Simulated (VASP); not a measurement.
A run of VASP 6.6.1 is set up as follows.

The input INCAR:

```
SYSTEM = SiO2
PREC = Accurate ; ENCUT = 520
EDIFF = 1E-6 ; ISMEAR = -1
SIGMA = 0.02 ; LREAL = .False.
LASPH = .True. ; NELM = 80
ALGO = Normal ; ISIF = 2
LWAVE = .False. ; LCHARG = .False.
GGA = PE ; NBANDS = 44
```

File KPOINTS:

```
regular mesh
0
Gamma
  6 6 5
  0 0 0
```

POSCAR

```
SiO2
1.0
    5.0702286821      0.0000000000      0.0000000000
    0.0000000000      5.0702286821      0.0000000000
    0.0000000000      0.0000000000      7.0615325242
Si O
4 8
Direct
    0.2957205543      0.2957205543      0.0000000000
    0.2042794457      0.7957205543      0.2500000000
    0.7042794457      0.7042794457      0.5000000000
    0.7957205543      0.2042794457      0.7500000000
    0.2405737445      0.0972255348      0.1762758562
    0.4027744652      0.7405737445      0.4262758562
    0.7594262555      0.9027744652      0.6762758562
    0.5972255348      0.2594262555      0.9262758562
    0.7405737445      0.4027744652      0.5737241438
    0.9027744652      0.7594262555      0.3237241438
    0.2594262555      0.5972255348      0.0737241438
    0.0972255348      0.2405737445      0.8237241438
```

Potentials or basis: VASP PAW PBE potentials, release 64 (Si, O).

Launch:

```console
$ cat potpaw_PBE.64/Si/POTCAR potpaw_PBE.64/O/POTCAR > POTCAR
$ mpirun -np 1 vasp_std > vasp.out
```

**Question.** Predict the largest force.

**Answer.** 0.027 eV/Å.

**Question.** Estimate the pressure.

**Answer.** 0.2 GPa.

Forces on the atoms (eV/Å):
```
Si   0.019  0.019  0.000
Si  -0.019  0.019  0.000
Si  -0.019 -0.019  0.000
Si   0.019 -0.019  0.000
O   -0.004 -0.004 -0.009
O    0.004 -0.004 -0.009
O    0.004  0.004 -0.009
O   -0.004  0.004 -0.009
O   -0.004  0.004  0.009
O    0.004  0.004  0.009
O    0.004 -0.004  0.009
O   -0.004 -0.004  0.009
```

Timing: the PBE single point behind this (12 atoms in its input) took 5.2 min on one MPI rank of Intel Xeon 6975P-C (Granite Rapids). The host was shared with other jobs, which can slow a run.
